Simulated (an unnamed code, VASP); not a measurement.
## One calculation of KF, two programs

```
K F
1.0
     0.00000    3.23894    3.23894
     3.23894    0.00000    3.23894
     3.23894    3.23894    0.00000
K F
1 1
Cartesian
  4.8584 4.8584 4.8584
  0.0000 0.0000 0.0000
```

Change from the starting cell: ordered vacancies on the cation sites of antifluorite (F-43m, No. 216).

Alike in both runs: task relaxation of cell and atoms; functional PBE; k mesh 6 × 6 × 6; occupations gaussian, width 0.02 eV; no spin polarisation.

```csv
,VASP,unnamed code
version,VASP 6.6.1,unnamed code
potentials or method,"VASP PAW PBE potentials, release 64 (K_sv, F), cutoff 600 eV","scalar-relativistic, plane waves, PAW"
valence electrons in the cell,16,16
```

|  | VASP | unnamed code | unnamed code less VASP |
| --- | --- | --- | --- |
| gap on the k mesh at the Fermi level, each at its own relaxed structure (eV) | 5.05 | 5.06 | +0.003 |
| relaxed volume (Å³/atom) | 26.34 | 26.37 | +0.026 |
| relaxed length of the cell vector where the two differ most in proportion (Å) | 4.208 | 4.209 | +0.0014 |

Noted on VASP's run: the volume moved by over 15 %.

Cost of the runs:

|  | VASP | unnamed code |
| --- | --- | --- |
| wall time | not given | 12 s |
| run on | 1 core | 1 thread |
| processor | Intel Xeon 6975P-C (Granite Rapids) | Arm Neoverse V1 |
| launch command | `mpirun -np 1 vasp_std > vasp.out` | `dft run input.yaml --threads 1 --pin off --max-ram 2048MiB --backend cpu --events-out ev --progress --plain --runs-dir out` |

Each run was timed once on a host shared with other jobs, which can slow it. The unnamed code's time covers its whole relaxation, of 8 steps. The unnamed code was a development build.
